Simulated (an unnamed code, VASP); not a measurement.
Two plane-wave programs on TiH4

File INCAR:

```
PREC = Accurate
ENCUT = 520
EDIFF = 1E-7
ISMEAR = 0
SIGMA = 0.1
LREAL = False
LASPH = True
NELM = 100
ALGO = Normal
ISIF = 2
LWAVE = False
LCHARG = False
GGA = PE
NBANDS = 16
```

File KPOINTS:

```
regular mesh
0
Gamma
  6 6 4
```

The input POSCAR:

```
TiH4
1.0
    3.7139503100      0.0000000000      0.0000000000
   -1.8569751500      3.2163753100      0.0000000000
    0.0000000000      0.0000000000      4.3805798100
Ti H
1 4
Direct
    0.0000000000      0.0000000000      0.5000000000
    0.0000000000      0.0000000000      0.8958328000
    0.0000000000      0.0000000000      0.1041672000
    0.3333333300      0.6666666700      0.0000000000
    0.6666666700      0.3333333300      0.0000000000
```

Input for the unnamed code:

```yaml
crystal:
  lattice:
    - [3.71395031, 0.0, 0.0]
    - [-1.85697515, 3.21637531, 0.0]
    - [0.0, 0.0, 4.38057981]
  atoms:
    - { symbol: Ti, position: [0.0, 0.0, 0.5] }
    - { symbol: H, position: [0.0, 0.0, 0.8958328] }
    - { symbol: H, position: [0.0, 0.0, 0.1041672] }
    - { symbol: H, position: [0.33333333, 0.66666667, 0.0] }
    - { symbol: H, position: [0.66666667, 0.33333333, 0.0] }
basis:
  ecutwfc: 420
kpoints:
  mp_grid: { grid: [6, 6, 4] }
hamiltonian:
  xc: pbe
scf:
  occupations: { method: gaussian, width: 0.1 }
  lower_state_search: "off"
output:
  forces: true
  stress: true
  eigenvalues: true
```

Alike in both runs: task single point; functional PBE; k mesh 6 × 6 × 4; occupations gaussian, width 0.1 eV; no spin polarisation.

|  | VASP | unnamed code |
| --- | --- | --- |
| version | VASP 6.6.1 | unnamed code |
| potentials or method | VASP PAW PBE potentials, release 64 (Ti_sv, H) | scalar-relativistic, plane waves, PAW |
| plane-wave cutoff (eV) | 520 | 420 |
| valence electrons in the cell | 16 | 16 |

```csv
,VASP,unnamed code,unnamed code less VASP
gap on the k mesh at the Fermi level (eV),none,none,-
pressure (GPa),-10.3,-10.2,+0.10
"traceless stress, the component that is largest in VASP (GPa)",3.05,3.00,-0.049
rms of the force components (eV/Å),0.613,0.610,-0.0032
```

Atom by atom the forces differ by 0.003 eV/Å (rms over components). A gap of «none» marks a metal or a gap that the smearing closes.

How long it took:

|  | unnamed code | VASP |
| --- | --- | --- |
| wall time | 0.96 s | not given |
| run on | 1 thread | 1 core |
| processor | Arm Neoverse V2 | Intel Xeon 8259CL |
| launch command | `dft run input.yaml --threads 1 --pin off --max-ram 2048MiB --backend cpu --events-out ev --progress --plain --runs-dir out` | `mpirun -np 1 vasp_std > vasp.out` |

Each run was timed once on a host shared with other jobs, which can slow it. A time includes anything else that the run computed. The unnamed code was a development build. These times show the scale of the cost.
